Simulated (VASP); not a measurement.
# W3N4 (Pm-3m) in VASP: single point with PBEsol

Aim: the single point of W3N4 with PBEsol.

Everything below comes from runs of VASP 6.6.1. Logs are shortened: lines on timing, memory, paths and dates and some standing lists are left out, and cuts for length are marked.

### 1 The cell of the first run

Symmetry: Pm-3m, No. 221, cubic system. Conventional cell: a = 4.180 Å, b = 4.180 Å, c = 4.180 Å, α = 90.00°, β = 90.00°, γ = 90.00°. Within 2.8 Å of W (site symmetry 4/mmm) lie 6 N at 2.09 Å. Within 2.8 Å of N (site symmetry m-3m) lie 6 W at 2.09 Å. N (site symmetry 4/mmm) has 4 W at 2.09 Å within 2.8 Å.

### 2 Single point, PBEsol

Input file INCAR:

```
SYSTEM = W3N4
PREC     = Accurate       ! precision mode
ENCUT    = 520            ! plane-wave cutoff, eV
EDIFF    = 1E-6           ! SCF threshold, eV
ISMEAR   = 0              ! smearing method
SIGMA    = 0.15           ! smearing width, eV
LREAL    = .FALSE.        ! projectors in reciprocal space
LASPH    = .TRUE.         ! aspherical terms in the spheres
NELM     = 80             ! most SCF steps
ALGO     = Normal         ! electronic algorithm
ISIF     = 2              ! what is computed and relaxed
LWAVE    = .FALSE.        ! write WAVECAR
LCHARG   = .TRUE.         ! write CHGCAR
GGA      = PS             ! functional
LELF     = .TRUE.         ! ELF
LVHAR    = .TRUE.       
NBANDS   = 40             ! bands
```

Input file KPOINTS:

```
regular mesh
0
G
  10 10 10
  0 0 0
```

Input file POSCAR:

```
W3N4
1.0
    4.1802152799      0.0000000000      0.0000000000
    0.0000000000      4.1802152799      0.0000000000
    0.0000000000      0.0000000000      4.1802152799
W N
3 4
Direct
    0.5000000000      0.5000000000      0.0000000000
    0.0000000000      0.5000000000      0.5000000000
    0.5000000000      0.0000000000      0.5000000000
    0.5000000000      0.5000000000      0.5000000000
    0.5000000000      0.0000000000      0.0000000000
    0.0000000000      0.5000000000      0.0000000000
    0.0000000000      0.0000000000      0.5000000000
```

Potentials or basis: VASP PAW PBE potentials, release 64 (W_sv, N).

Started as:

```
$ cat potpaw_PBE.64/W_sv/POTCAR potpaw_PBE.64/N/POTCAR > POTCAR
$ mpirun -np 1 vasp_std > vasp.out
```

OUTCAR:

```text
SYSTEM = W3N4
   PREC = Accurate
   ENCUT = 520
   EDIFF = 1E-6
   ISMEAR = 0
   LREAL = .FALSE.
   LASPH = .TRUE.
   NELM = 80
   ISIF = 2
   GGA = PS

 ion  position               nearest neighbor table
   1  0.500  0.500  0.000-   4 2.09   5 2.09   6 2.09   4 2.09   5 2.09   6 2.09   3 2.96   3 2.96
                             3 2.96   2 2.96   3 2.96   2 2.96   2 2.96   2 2.96
   2  0.000  0.500  0.500-   4 2.09   6 2.09   7 2.09   6 2.09   7 2.09   4 2.09   3 2.96   3 2.96
                             1 2.96   1 2.96   3 2.96   1 2.96   1 2.96   3 2.96
   3  0.500  0.000  0.500-   4 2.09   5 2.09   7 2.09   5 2.09   4 2.09   7 2.09   2 2.96   1 2.96
                             2 2.96   1 2.96   1 2.96   2 2.96   1 2.96   2 2.96
   4  0.500  0.500  0.500-   1 2.09   2 2.09   3 2.09   1 2.09   3 2.09   2 2.09
   5  0.500  0.000  0.000-   1 2.09   3 2.09   3 2.09   1 2.09
   6  0.000  0.500  0.000-   1 2.09   2 2.09   2 2.09   1 2.09
   7  0.000  0.000  0.500-   2 2.09   3 2.09   2 2.09   3 2.09

  LATTYP: Found a simple cubic cell.
 ALAT       =     4.1802152799

  Lattice vectors:

 A1 = (   4.1802152799,   0.0000000000,   0.0000000000)
 A2 = (   0.0000000000,   4.1802152799,   0.0000000000)
 A3 = (   0.0000000000,   0.0000000000,   4.1802152799)

Analysis of symmetry for initial positions (statically):
=====================================================================
 Subroutine PRICEL returns:
 Original cell was already a primitive cell.

 Routine SETGRP: Setting up the symmetry group for a
 simple cubic supercell.

 Subroutine GETGRP returns: Found 48 space group operations
 (whereof 48 operations were pure point group operations)
 out of a pool of 48 trial point group operations.

The static configuration has the point symmetry O_h .

Analysis of symmetry for dynamics (positions and initial velocities):
=====================================================================
 Subroutine PRICEL returns:
 Original cell was already a primitive cell.

 Routine SETGRP: Setting up the symmetry group for a
 simple cubic supercell.

 Subroutine GETGRP returns: Found 48 space group operations
 (whereof 48 operations were pure point group operations)
 out of a pool of 48 trial point group operations.

The dynamic configuration has the point symmetry O_h .

 Subroutine INISYM returns: Found 48 space group operations
 (whereof 48 operations are pure point group operations),
 and found     1 'primitive' translations

----------------------------------------------------------------------------------------

                                     Primitive cell

  volume of cell :      73.0459

  direct lattice vectors                    reciprocal lattice vectors
     4.180215280  0.000000000  0.000000000     0.239222129  0.000000000  0.000000000
     0.000000000  4.180215280  0.000000000     0.000000000  0.239222129  0.000000000
     0.000000000  0.000000000  4.180215280     0.000000000  0.000000000  0.239222129

  length of vectors
     4.180215280  4.180215280  4.180215280     0.239222129  0.239222129  0.239222129

  position of ions in fractional coordinates (direct lattice)
     0.500000000  0.500000000  0.000000000
     0.000000000  0.500000000  0.500000000
     0.500000000  0.000000000  0.500000000
     0.500000000  0.500000000  0.500000000
     0.500000000  0.000000000  0.000000000
     0.000000000  0.500000000  0.000000000
     0.000000000  0.000000000  0.500000000

  ion indices of the primitive-cell ions
   primitive index   ion index
                 1           1
                 2           2
                 3           3
                 4           4
                 5           5
                 6           6
                 7           7

----------------------------------------------------------------------------------------

 KPOINTS: regular mesh

Automatic generation of k-mesh.
 Grid dimensions read from file:
 generate k-points for:   10   10   10

 Generating k-lattice:

  Cartesian coordinates                     Fractional coordinates (reciprocal lattice)
     0.023922213  0.000000000  0.000000000     0.100000000  0.000000000  0.000000000
     0.000000000  0.023922213  0.000000000     0.000000000  0.100000000  0.000000000
     0.000000000  0.000000000  0.023922213     0.000000000  0.000000000  0.100000000

  Length of vectors
     0.023922213  0.023922213  0.023922213

  Shift w.r.t. Gamma in fractional coordinates (k-lattice)
     0.000000000  0.000000000  0.000000000

 Subroutine IBZKPT returns following result:
 ===========================================

 Found     56 irreducible k-points:

 Following reciprocal coordinates:
            Coordinates               Weight
  0.000000  0.000000  0.000000      1.000000
  0.100000  0.000000  0.000000      6.000000
  0.200000  0.000000  0.000000      6.000000
  0.300000  0.000000  0.000000      6.000000
  0.400000  0.000000  0.000000      6.000000
  0.500000  0.000000  0.000000      3.000000
[... 16 lines left out ...]
  0.200000  0.100000  0.100000     24.000000
  0.300000  0.100000  0.100000     24.000000
 [... further k-points ...]
   k-points           NKPTS =     56   k-points in BZ     NKDIM =     56   number of bands    NBANDS=     40
   number of dos      NEDOS =    301   number of ions     NIONS =      7
   total plane-waves  NPLWV =  32768
   dimension x,y,z NGX =    32 NGY =   32 NGZ =   32
   dimension x,y,z NGXF=    64 NGYF=   64 NGZF=   64
   ions per type =               3   4
   NGX,Y,Z   is equivalent  to a cutoff of  12.73, 12.73, 12.73 a.u.
   NGXF,Y,Z  is equivalent  to a cutoff of  25.45, 25.45, 25.45 a.u.
 SYSTEM =  W3N4
   PREC   = accura    normal or accurate (medium, high low for compatibility)
   ISTART =      0    job   : 0-new  1-cont  2-samecut
   ICHARG =      2    charge: 1-file 2-atom 10-const
   ISPIN  =      1    spin polarized calculation?
   LNONCOLLINEAR =      F non collinear calculations
   LSORBIT =      F    spin-orbit coupling
   LASPH  =      T    aspherical Exc in radial PAW
   ENCUT  =  520.0 eV  38.22 Ry    6.18 a.u.   7.77  7.77  7.77*2*pi/ulx,y,z
   NELM   =     80;   NELMIN=  2; NELMDL= -5     # of ELM steps
   EDIFF  = 0.1E-05   stopping-criterion for ELM
   LREAL  =      F    real-space projection
   EDIFFG = 0.1E-04   stopping-criterion for IOM
   NSW    =      0    number of steps for IOM
   IBRION =     -1    ionic relax: 0-MD 1-quasi-New 2-CG
   NFREE  =      0    steps in history (QN), initial steepest desc. (CG)
   ISIF   =      2    stress and relaxation
   ISYM   =      2    0-nonsym 1-usesym 2-fastsym
   POTIM  = 0.5000    time-step for ionic-motion
   TEBEG  =    0.0;   TEEND  =   0.0 temperature during run
   PSTRESS=    0.0 pullay stress
   NELECT =      62.0000    total number of electrons
   NUPDOWN=      -1.0000    fix difference up-down
   EMIN   =  10.00;   EMAX   =-10.00  energy-range for DOS
   EFERMI =   0.00;   METHOD = LEGACY
   ISMEAR =     0;   SIGMA  =   0.15  broadening in eV -4-tet -1-fermi 0-gaus
   EFERMI_NEDOS =   21; number of points for ismear=-14 and -15
   IALGO  =     38    algorithm
   IMIX   =      4    mixing-type and parameters
     AMIX     =   0.40;   BMIX     =  1.00
     AMIX_MAG =   1.60;   BMIX_MAG =  1.00
  volume/ion in A,a.u.               =      10.44        70.42
  Fermi-wavevector in a.u.,A,eV,Ry     =   1.550030  2.929132 32.689259  2.402593
  Thomas-Fermi vector in A             =   2.654752
   LORBIT       =      0    0 simple, 1 ext, 2 COOP (PROOUT), +10 PAW based schemes
   GGA     = PS    functional components
   LHFCALC =     F    Hartree Fock is set to
   AEXX    =    0.0000 exact exchange contribution
   IVDW    =     0    specifies the selected vdW correction
   LEPSILON=     F    determine dielectric tensor
   LRPA    =     F    only Hartree local field effects (RPA)
 non-spin polarized calculation
 Gauss-broadening in eV      SIGMA  =   0.15
  energy-cutoff  :      520.00
  volume of cell :       73.05
 maximum number of plane-waves:      1988
 NGX is ok and might be reduce to    32

 number of electron      62.0000000 magnetization

 Free energy of the ion-electron system (eV)
  ---------------------------------------------------
  ext. energy  EPLUGINS =         0.00000000
  ---------------------------------------------------
  free energy    TOTEN  =       -77.32900574 eV

  energy without entropy =      -77.29814116  energy(sigma->0) =      -77.31357345

 E-fermi :  10.7971     XC(G=0): -13.3318

 val. band max:       10.7955013781   @ k =   0.5000   0.1000   0.0000
 cond. band min:      10.7984380327   @ k =   0.5000   0.1000   0.1000
 fundamental gap:      0.0029366546
 Fermi energy:        10.7971106638

 k-point     1 :       0.0000    0.0000    0.0000
  band No.  band energies     occupation
      1     -64.9143      2.00000
      2     -64.8411      2.00000
      3     -64.8411      2.00000
      4     -29.5661      2.00000
      5     -29.5661      2.00000
      6     -29.5661      2.00000
[... 32 lines left out ...]
     39      13.5605      0.00000
     40      13.5605      0.00000

 k-point     2 :       0.1000    0.0000    0.0000
  band No.  band energies     occupation
      1     -64.9127      2.00000
      2     -64.8427      2.00000
      3     -64.8411      2.00000
      4     -29.5588      2.00000
      5     -29.5588      2.00000
      6     -29.5552      2.00000
[... 32 lines left out ...]
     39      13.4907      0.00000
     40      13.5613      0.00000

 k-point     3 :       0.2000    0.0000    0.0000
  band No.  band energies     occupation
      1     -64.9081      2.00000
      2     -64.8473      2.00000
      3     -64.8411      2.00000
      4     -29.5388      2.00000
      5     -29.5388      2.00000
      6     -29.5235      2.00000
[... 32 lines left out ...]
     39      13.2518      0.00000
     40      13.5634      0.00000

 k-point     4 :       0.3000    0.0000    0.0000
  band No.  band energies     occupation
      1     -64.9013      2.00000
      2     -64.8540      2.00000
      3     -64.8411      2.00000
      4     -29.5116      2.00000
      5     -29.5116      2.00000
      6     -29.4750      2.00000
[... 32 lines left out ...]
     39      13.1755      0.00000
     40      13.5660      0.00000
[... 772 lines left out ...]
     39      13.4352      0.00000
     40      13.5039      0.00000

 k-point    23 :       0.2000    0.1000    0.1000
  band No.  band energies     occupation
      1     -64.9052      2.00000
      2     -64.8478      2.00000
      3     -64.8434      2.00000
      4     -29.5990      2.00000
      5     -29.4977      2.00000
      6     -29.4624      2.00000
[... 32 lines left out ...]
     39      13.4228      0.00000
     40      13.7766      0.00000

 k-point    24 :       0.3000    0.1000    0.1000
  band No.  band energies     occupation
      1     -64.8986      2.00000
      2     -64.8542      2.00000
      3     -64.8434      2.00000
      4     -29.5931      2.00000
      5     -29.4706      2.00000
      6     -29.4015      2.00000
[... 32 lines left out ...]
     39      13.7406      0.00000
     40      14.0002      0.00000

 [... further k-points ...]

------------------------ aborting loop because EDIFF is reached ----------------------------------------

  FORCE on cell =-STRESS in cart. coord.  units (eV):
  Direction    XX          YY          ZZ          XY          YZ          ZX
  --------------------------------------------------------------------------------------
  -------------------------------------------------------------------------------------
  Total        0.5843458      0.5843458      0.5843458      0.0000000      0.0000000     -0.0000000
  in kB       12.8169473     12.8169473     12.8169473      0.0000000      0.0000000     -0.0000000
  external PRESSURE =      12.8169473 kB  Pullay stress =       0.0000000 kB

 VOLUME and BASIS-vectors are now :
 -----------------------------------------------------------------------------
  energy-cutoff  :      520.00
  volume of cell :       73.05
      direct lattice vectors                 reciprocal lattice vectors
     4.180215280  0.000000000  0.000000000     0.239222129  0.000000000  0.000000000
     0.000000000  4.180215280  0.000000000     0.000000000  0.239222129  0.000000000
     0.000000000  0.000000000  4.180215280     0.000000000  0.000000000  0.239222129

 POSITION                                       TOTAL-FORCE (eV/Angst)
 -----------------------------------------------------------------------------------
      2.09011      2.09011      0.00000         0.000000      0.000000      0.000000
      0.00000      2.09011      2.09011         0.000000      0.000000      0.000000
      2.09011      0.00000      2.09011         0.000000      0.000000      0.000000
      2.09011      2.09011      2.09011         0.000000      0.000000      0.000000
      2.09011      0.00000      0.00000         0.000000      0.000000      0.000000
      0.00000      2.09011      0.00000         0.000000      0.000000      0.000000
      0.00000      0.00000      2.09011         0.000000      0.000000      0.000000
 -----------------------------------------------------------------------------------
    total drift:                                0.000000     -0.000000     -0.000000

  FREE ENERGIE OF THE ION-ELECTRON SYSTEM (eV)
  ---------------------------------------------------
  free  energy   TOTEN  =       -77.3290057411 eV

  energy  without entropy=      -77.2981411608  energy(sigma->0) =      -77.31357345
```

Wall time 54 s (1 thread of Intel Xeon 6975P-C (Granite Rapids), shared host); peak memory 0.26 GiB.

Results:

```
Free energy            : -77.3290 eV
Pressure               : 1.3 GPa
Band gap on the k mesh : zero (bands 31 and 32 overlap by 2.53 eV)
```

Caveat: the PAW data sets were made with another functional, which shifts forces and pressure a little; spin-orbit coupling is left out, which moves the levels of the heavy elements.
